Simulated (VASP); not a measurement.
# BC2 (P4_2/mmc) in VASP: relaxation of cell and atoms with PBE

Aim: the relaxation of cell and atoms of BC2 with PBE.

Everything below comes from runs of VASP 6.6.1. Logs are shortened: lines on timing, memory, paths and dates and some standing lists are left out, and cuts for length are marked.

**1. The cell of the first run**

It takes space group P4_2/mmc (No. 131, tetragonal). Conventional cell: a = 2.998 Å, b = 2.998 Å, c = 3.268 Å, α = 90.00°, β = 90.00°, γ = 90.00°. Within 2.0 Å of B (site symmetry -4m2) lie 4 C at 1.51 Å and 2 B at 1.63 Å. C (site symmetry 2mm) has 1 C at 1.35 Å and 2 B at 1.51 Å within 1.8 Å.

The cell was generated, and may not be a known phase.

**2. Relaxation of cell and atoms, PBE**

File INCAR:

```
PREC     = Accurate       # precision mode
ENCUT    = 1300           # plane-wave cutoff, eV
EDIFF    = 1E-7           # SCF threshold, eV
ISMEAR   = 0              # smearing method
SIGMA    = 0.1            # smearing width, eV
LREAL    = F              # projectors in reciprocal space
LASPH    = T              # aspherical terms in the spheres
NELM     = 120            # most SCF steps
ALGO     = Normal         # electronic algorithm
ISIF     = 3              # what is computed and relaxed
LWAVE    = F              # write WAVECAR
LCHARG   = F              # write CHGCAR
GGA      = PE             # functional
IBRION   = 2              # ionic algorithm
NSW      = 90             # ionic steps
EDIFFG   = -0.04          # ionic threshold
GGA_COMPAT= F            
NELMIN   = 4
```

File KPOINTS:

```
Automatic mesh
0
Gamma
  6 6 6
```

File POSCAR:

```
BC2
1.0
    2.9977642700      0.0000000000      0.0000000000
    0.0000000000      2.9977642700      0.0000000000
    0.0000000000      0.0000000000      3.2680188000
B C
2 4
Direct
    0.5000000000      0.5000000000      0.7500000000
    0.5000000000      0.5000000000      0.2500000000
    0.5000000000      0.0000000000      0.7072967400
    0.0000000000      0.5000000000      0.7927032600
    0.0000000000      0.5000000000      0.2072967400
    0.5000000000      0.0000000000      0.2927032600
```

Potentials or basis: VASP PAW PBE potentials, release 64 (B_h, C_h).

Started as:

```bash
$ cat potpaw_PBE.64/B_h/POTCAR potpaw_PBE.64/C_h/POTCAR > POTCAR
$ mpirun -np 1 vasp_std > vasp.out
```

OUTCAR:

```text
PREC = Accurate
   ENCUT = 1300
   EDIFF = 1E-7
   ISMEAR = 0
   LREAL = F
   LASPH = T
   NELM = 120
   ISIF = 3
   GGA = PE
   IBRION = 2
   NSW = 90
   EDIFFG = -0.04
   NELMIN = 4

 ion  position               nearest neighbor table
   1  0.500  0.500  0.750-
   2  0.500  0.500  0.250-
   3  0.500  0.000  0.707-   6 1.35
   4  0.000  0.500  0.793-   5 1.35
   5  0.000  0.500  0.207-   4 1.35
   6  0.500  0.000  0.293-   3 1.35

  LATTYP: Found a simple tetragonal cell.
 ALAT       =     2.9977642700
 C/A-ratio  =     1.0901520285

  Lattice vectors:

 A1 = (   2.9977642700,   0.0000000000,   0.0000000000)
 A2 = (   0.0000000000,   2.9977642700,   0.0000000000)
 A3 = (   0.0000000000,   0.0000000000,   3.2680188000)

Analysis of symmetry for initial positions (statically):
=====================================================================
 Subroutine PRICEL returns:
 Original cell was already a primitive cell.

 Routine SETGRP: Setting up the symmetry group for a
 simple tetragonal supercell.

 Subroutine GETGRP returns: Found 16 space group operations
 (whereof  8 operations were pure point group operations)
 out of a pool of 16 trial point group operations.

The static configuration has the point symmetry D_2h.
 The point group associated with its full space group is D_4h.

Analysis of symmetry for dynamics (positions and initial velocities):
=====================================================================
 Subroutine PRICEL returns:
 Original cell was already a primitive cell.

 Routine SETGRP: Setting up the symmetry group for a
 simple tetragonal supercell.

 Subroutine GETGRP returns: Found 16 space group operations
 (whereof  8 operations were pure point group operations)
 out of a pool of 16 trial point group operations.

The dynamic configuration has the point symmetry D_2h.
 The point group associated with its full space group is D_4h.

 Subroutine INISYM returns: Found 16 space group operations
 (whereof  8 operations are pure point group operations),
 and found     1 'primitive' translations

----------------------------------------------------------------------------------------

                                     Primitive cell

  volume of cell :      29.3683

  direct lattice vectors                    reciprocal lattice vectors
     2.997764270  0.000000000  0.000000000     0.333581933  0.000000000  0.000000000
     0.000000000  2.997764270  0.000000000     0.000000000  0.333581933  0.000000000
     0.000000000  0.000000000  3.268018800     0.000000000  0.000000000  0.305995792

  length of vectors
     2.997764270  2.997764270  3.268018800     0.333581933  0.333581933  0.305995792

  position of ions in fractional coordinates (direct lattice)
     0.500000000  0.500000000  0.750000000
     0.500000000  0.500000000  0.250000000
     0.500000000  0.000000000  0.707296740
     0.000000000  0.500000000  0.792703260
     0.000000000  0.500000000  0.207296740
     0.500000000  0.000000000  0.292703260

  ion indices of the primitive-cell ions
   primitive index   ion index
                 1           1
                 2           2
                 3           3
                 4           4
                 5           5
                 6           6

----------------------------------------------------------------------------------------

 KPOINTS: Automatic mesh

Automatic generation of k-mesh.
 Grid dimensions read from file:
 generate k-points for:    6    6    6

 Generating k-lattice:

  Cartesian coordinates                     Fractional coordinates (reciprocal lattice)
     0.055596989  0.000000000  0.000000000     0.166666667  0.000000000  0.000000000
     0.000000000  0.055596989  0.000000000     0.000000000  0.166666667  0.000000000
     0.000000000  0.000000000  0.050999299     0.000000000  0.000000000  0.166666667

  Length of vectors
     0.055596989  0.055596989  0.050999299

  Shift w.r.t. Gamma in fractional coordinates (k-lattice)
     0.000000000  0.000000000  0.000000000

 Subroutine IBZKPT returns following result:
 ===========================================

 Found     40 irreducible k-points:

 Following reciprocal coordinates:
            Coordinates               Weight
  0.000000  0.000000  0.000000      1.000000
  0.166667  0.000000  0.000000      4.000000
  0.333333  0.000000  0.000000      4.000000
  0.500000  0.000000  0.000000      2.000000
  0.166667  0.166667  0.000000      4.000000
  0.333333  0.166667  0.000000      8.000000
[... 16 lines left out ...]
  0.333333  0.000000  0.333333      8.000000
  0.500000  0.000000  0.333333      4.000000
 [... further k-points ...]
   k-points           NKPTS =     40   k-points in BZ     NKDIM =     40   number of bands    NBANDS=     15
   number of dos      NEDOS =    301   number of ions     NIONS =      6
   total plane-waves  NPLWV =  51840
   dimension x,y,z NGX =    36 NGY =   36 NGZ =   40
   dimension x,y,z NGXF=    72 NGYF=   72 NGZF=   80
   ions per type =               2   4
   NGX,Y,Z   is equivalent  to a cutoff of  19.96, 19.96, 20.35 a.u.
   NGXF,Y,Z  is equivalent  to a cutoff of  39.93, 39.93, 40.70 a.u.
 SYSTEM =  unknown system
   PREC   = accura    normal or accurate (medium, high low for compatibility)
   ISTART =      0    job   : 0-new  1-cont  2-samecut
   ICHARG =      2    charge: 1-file 2-atom 10-const
   ISPIN  =      1    spin polarized calculation?
   LNONCOLLINEAR =      F non collinear calculations
   LSORBIT =      F    spin-orbit coupling
   LASPH  =      T    aspherical Exc in radial PAW
   ENCUT  = 1300.0 eV  95.55 Ry    9.77 a.u.   8.81  8.81  9.61*2*pi/ulx,y,z
   NELM   =    120;   NELMIN=  4; NELMDL= -5     # of ELM steps
   EDIFF  = 0.1E-06   stopping-criterion for ELM
   LREAL  =      F    real-space projection
   EDIFFG = -.4E-01   stopping-criterion for IOM
   NSW    =     90    number of steps for IOM
   IBRION =      2    ionic relax: 0-MD 1-quasi-New 2-CG
   NFREE  =      1    steps in history (QN), initial steepest desc. (CG)
   ISIF   =      3    stress and relaxation
   ISYM   =      2    0-nonsym 1-usesym 2-fastsym
   POTIM  = 0.5000    time-step for ionic-motion
   TEBEG  =    0.0;   TEEND  =   0.0 temperature during run
   PSTRESS=    0.0 pullay stress
   NELECT =      22.0000    total number of electrons
   NUPDOWN=      -1.0000    fix difference up-down
   EMIN   =  10.00;   EMAX   =-10.00  energy-range for DOS
   EFERMI =   0.00;   METHOD = LEGACY
   ISMEAR =     0;   SIGMA  =   0.10  broadening in eV -4-tet -1-fermi 0-gaus
   EFERMI_NEDOS =   21; number of points for ismear=-14 and -15
   IALGO  =     38    algorithm
   IMIX   =      4    mixing-type and parameters
     AMIX     =   0.40;   BMIX     =  1.00
     AMIX_MAG =   1.60;   BMIX_MAG =  1.00
  volume/ion in A,a.u.               =       4.89        33.03
  Fermi-wavevector in a.u.,A,eV,Ry     =   1.486811  2.809666 30.077151  2.210608
  Thomas-Fermi vector in A             =   2.600051
   LORBIT       =      0    0 simple, 1 ext, 2 COOP (PROOUT), +10 PAW based schemes
   GGA     = PE    functional components
   LHFCALC =     F    Hartree Fock is set to
   AEXX    =    0.0000 exact exchange contribution
   IVDW    =     0    specifies the selected vdW correction
   LEPSILON=     F    determine dielectric tensor
   LRPA    =     F    only Hartree local field effects (RPA)
 conjugate gradient relaxation of ions
 non-spin polarized calculation
 Gauss-broadening in eV      SIGMA  =   0.10
  energy-cutoff  :     1300.00
  volume of cell :       29.37
 maximum number of plane-waves:      3156
 NGX is ok and might be reduce to    36

--------------------------------------- Ionic step        1  -------------------------------------------

 number of electron      22.0000000 magnetization

 Free energy of the ion-electron system (eV)
  ---------------------------------------------------
  ext. energy  EPLUGINS =         0.00000000
  ---------------------------------------------------
  free energy    TOTEN  =       -32.09832525 eV

  energy without entropy =      -32.08987007  energy(sigma->0) =      -32.09409766

 E-fermi :  13.5635     XC(G=0): -14.0513

 val. band max:       13.5621656385   @ k =   0.1667   0.0000   0.3333
 cond. band min:      13.5717110704   @ k =   0.5000   0.5000   0.5000
 fundamental gap:      0.0095454319
 Fermi energy:        13.5634933447

 k-point     1 :       0.0000    0.0000    0.0000
  band No.  band energies     occupation
      1      -9.5565      2.00000
      2      -1.8553      2.00000
      3       1.0372      2.00000
      4       1.0372      2.00000
      5       3.3245      2.00000
      6       4.0004      2.00000
      7       6.8999      2.00000
      8       9.2663      2.00000
      9       9.2663      2.00000
     10      12.8505      2.00000
     11      12.8505      2.00000
     12      13.0860      2.00000
     13      14.4685      0.00000
     14      15.1560      0.00000
     15      20.8078      0.00000
[... 527 lines left out ...]
  FREE ENERGIE OF THE ION-ELECTRON SYSTEM (eV)
  ---------------------------------------------------
  free  energy   TOTEN  =       -38.0022949362 eV

  energy  without entropy=      -37.9934225070  energy(sigma->0) =      -37.99785872

[... ionic steps 4 to 36 ...]

--------------------------------------- Ionic step       37  -------------------------------------------

 number of electron      22.0000003 magnetization

------------------------ aborting loop because EDIFF is reached ----------------------------------------

  FORCE on cell =-STRESS in cart. coord.  units (eV):
  Direction    XX          YY          ZZ          XY          YZ          ZX
  --------------------------------------------------------------------------------------
  -------------------------------------------------------------------------------------
  Total       -0.0024660     -0.0024660      0.3076147     -0.0000000      0.0000000      0.0000000
  in kB       -0.0863927     -0.0863927     10.7769832     -0.0000000      0.0000000      0.0000000
  external PRESSURE =       3.5347326 kB  Pullay stress =       0.0000000 kB
[... 65 lines left out ...]
  energy  without entropy=      -45.7568230946  energy(sigma->0) =      -45.76142764

--------------------------------------- Ionic step       39  -------------------------------------------

 number of electron      22.0000003 magnetization

 Free energy of the ion-electron system (eV)
  ---------------------------------------------------
  ext. energy  EPLUGINS =         0.00000000
  ---------------------------------------------------
  free energy    TOTEN  =       -45.76637199 eV

  energy without entropy =      -45.75683836  energy(sigma->0) =      -45.76160517

 E-fermi :   5.8120     XC(G=0): -11.5745

 val. band max:        5.7661121808   @ k =   0.5000   0.1667   0.3333
 cond. band min:       5.8365556249   @ k =   0.3333   0.0000   0.3333
 fundamental gap:      0.0704434441
 Fermi energy:         5.8119931271

 k-point     1 :       0.0000    0.0000    0.0000
  band No.  band energies     occupation
      1     -10.7513      2.00000
      2      -8.8213      2.00000
      3      -7.0119      2.00000
      4      -1.4345      2.00000
      5       0.3426      2.00000
      6       2.8751      2.00000
      7       2.8751      2.00000
      8       5.1254      2.00000
      9       5.9077      0.17612
     10       5.9077      0.17612
     11       6.3654      0.00000
     12       6.3654      0.00000
     13      11.7052      0.00000
     14      13.0187      0.00000
     15      13.0187      0.00000
[... 447 lines left out ...]
  FREE ENERGIE OF THE ION-ELECTRON SYSTEM (eV)
  ---------------------------------------------------
  free  energy   TOTEN  =       -45.7663719913 eV

  energy  without entropy=      -45.7568383555  energy(sigma->0) =      -45.76160517

 reached required accuracy - stopping structural energy minimisation
```

It took 18 min on 1 thread of Intel Xeon Platinum 8259CL at 2.50GHz (Skylake/Cascade Lake), shared host; peak memory 0.25 GiB.

Results:

```
Free energy                           : -45.7664 eV
Relaxed volume                        : 7.62 Å³/atom
Relaxed cell                          : a = 2.698 Å, b = 2.698 Å, c = 6.282 Å, α = 90.00°, β = 90.00°, γ = 90.00°
Space group after relaxing (to 0.1 Å) : P4_2/mmc (No. 131)
Energy gained by relaxing             : 2278.0 meV/atom
Ionic steps                           : 39
Pressure after relaxing               : 0.2 GPa
Largest force after relaxing          : 0.040 eV/Å
Band gap on the k mesh                : zero (bands 11 and 12 overlap by 5.26 eV)
```

Forces in eV/Å, atoms in the order of the input:
```
B    0.000  0.000  0.000
B    0.000  0.000  0.000
C    0.000  0.000 -0.040
C    0.000  0.000  0.040
C    0.000  0.000 -0.040
C    0.000  0.000  0.040
```

The path:
```tsv
step	energy change (eV)	largest force (eV/Å)	pressure (GPa)	volume (Å³)
1	0.0000	0.3497	172.71	29.37
2	-3.9978	4.0855	-38.38	57.74
3	-5.9040	4.6615	-4.85	43.61
4	-8.2677	3.7143	8.74	47.70
5	-8.3694	1.2561	3.44	47.15
6	-10.4151	0.1342	-5.58	50.53
7	-7.5419	23.3450	-0.69	55.68
8	-10.7181	10.4989	10.37	52.91
9	-9.0645	21.8661	13.02	54.87
10	-10.1766	15.9018	14.83	53.92
11	-10.3820	15.2160	11.64	54.23
12	-10.8424	13.3437	2.66	55.13
13	-11.0912	10.8478	-13.64	56.80
14	-11.1024	11.1068	-11.72	56.60
15	-11.3062	10.2579	-11.78	56.38
16	-11.8032	7.8897	-11.78	55.71
17	-12.3673	4.1884	-11.26	54.34
18	-12.4373	0.3912	-8.21	51.52
19	-12.5048	1.3699	-9.07	52.41
20	-12.5083	1.5777	-9.22	52.58
21	-12.5601	1.3309	-9.96	52.56
22	-12.6940	0.6587	-12.10	52.48
23	-12.9024	0.2965	-16.07	52.30
24	-13.1463	1.5684	-23.94	51.75
25	-13.2814	1.3748	-22.35	50.90
26	-13.4368	0.7668	-19.33	49.40
27	-13.3057	0.9808	-12.33	46.36
28	-13.4647	0.3549	-17.66	48.65
29	-13.5647	0.2380	-12.40	47.99
30	-13.6173	1.0906	-5.24	47.17
31	-13.6180	1.2072	-4.31	47.06
32	-13.6553	0.3921	-2.73	46.56
33	-13.6621	0.1302	-1.55	46.22
34	-13.6621	0.1045	-1.61	46.23
35	-13.6639	0.0554	-1.04	46.12
36	-13.6664	0.0915	0.72	45.78
37	-13.6677	0.0609	0.35	45.73
38	-13.6677	0.0942	0.27	45.72
39	-13.6680	0.0397	0.18	45.73
```

Final structure:
```xyz
6
Lattice="2.6980 0.0000 0.0000 0.0000 2.6980 0.0000 0.0000 0.0000 6.2818" Properties=species:S:1:pos:R:3 pbc="T T T"
B     1.3490    1.3490    4.7114
B     1.3490    1.3490    1.5705
C     1.3490    0.0000    3.8048
C     0.0000    1.3490    5.6180
C     0.0000    1.3490    0.6639
C     1.3490    0.0000    2.4771
```

Caveat: the volume moved by over 15 % at a fixed basis, so the end points are rough.

The gap in the log of VASP goes by the Fermi energy; the results here count the filled bands.